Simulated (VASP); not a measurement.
Wanted: the native input for a VASP 6.6.1 run.

| Quantity | Value |
| --- | --- |
| Task | single point |
| Functional | PBE |
| Potentials or basis | VASP PAW PBE potentials, release 64 (Pb_d, H) |
| Cutoff | 520 eV |
| k mesh | 6 × 6 × 4 |
| Occupations | gaussian, width 0.1 eV |
| Spin | no spin polarisation |
| Dipole correction | no |
| Further INCAR settings | ALGO = Normal; EDIFF = 1e-06; NBANDS = 25 |

The structure of H2Pb lies in POSCAR:

```
H2Pb
1.0
    3.5087884113      0.0000000000      0.0000000000
   -1.7543942057      3.0386999007      0.0000000000
    0.0000000000      0.0000000000      8.0227797580
Pb H
2 4
Direct
    0.3333333333      0.6666666667      0.2500000000
    0.6666666667      0.3333333333      0.7500000000
    0.3333333333      0.6666666667      0.6025677670
    0.6666666667      0.3333333333      0.3974322330
    0.6666666667      0.3333333333      0.1025677670
    0.3333333333      0.6666666667      0.8974322330
```

These files were run (other wordings do the same):

INCAR

```
PREC = Accurate
ENCUT = 520
EDIFF = 1E-6
ISMEAR = 0
SIGMA = 0.1
LREAL = F
LASPH = T
NELM = 100
ALGO = Normal
ISIF = 2
LWAVE = F
LCHARG = F
GGA = PE
NBANDS = 25
```

KPOINTS

```
Automatic mesh
0
Gamma
  6 6 4
```

Potentials or basis: VASP PAW PBE potentials, release 64 (Pb_d, H).

Launch:

```sh
$ cat potpaw_PBE.64/Pb_d/POTCAR potpaw_PBE.64/H/POTCAR > POTCAR
$ mpirun -np 1 vasp_std > vasp.out
```

It gave:

```yaml
Pressure: -0.1 GPa
Band_gap_on_the_k_mesh: zero (bands 16 and 17 overlap by 3.67 eV)
```

Caveat: spin-orbit coupling is left out, which moves the levels of the heavy elements.

It took 28 s on 1 thread of AMD EPYC 9R45 96-Core Processor (Zen 5), on a shared host, peak memory 0.19 GiB.
